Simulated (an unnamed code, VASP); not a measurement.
**LiH in VASP and in the unnamed code**

```
Li H
1.0
    -0.03546    2.01841    2.01841
     2.01841   -0.03546    2.01841
     2.01841    2.01841   -0.03546
Li H
1 1
Direct
  0.00000 0.00000 0.00000
  0.50000 0.50000 0.50000
```

Change from the starting cell: epitaxial_111 strain +2.5%.

Alike in both runs: task single point; functional HSE06; k mesh 8 × 8 × 8; no spin polarisation.

```csv
,VASP,unnamed code
version,VASP 6.6.1,unnamed code
potentials or method,"VASP PAW PBE potentials, release 64 (Li_sv, H)","plane waves, PAW"
plane-wave cutoff (eV),520,420
occupations,"gaussian, width 0.01 eV",fixed
valence electrons in the cell,4,4
```

The unnamed code gave:

```
gap on the k mesh at the Fermi level (eV) : 4.00
```

Estimate VASP's values.

gap on the k mesh at the Fermi level (eV): 3.99.

The unnamed code's warnings: stress exchange threshold loose, stress scf threshold loose.

Noted on VASP's run: the cutoff is under 1.25 times that of the potentials, so the pressure is a little rough.

Cost of the runs:

- unnamed code: 21 s of wall time on 4 threads (processor not recorded), started by `dft run input.yaml --threads 4 --pin off --max-ram 3686MiB --backend cpu --events-out ev --progress --plain --runs-dir out`.

Each time is that of a single run on a host shared with other jobs, which can slow it. A time includes anything else that the run computed. The unnamed code was a development build. These times show the scale of the cost.
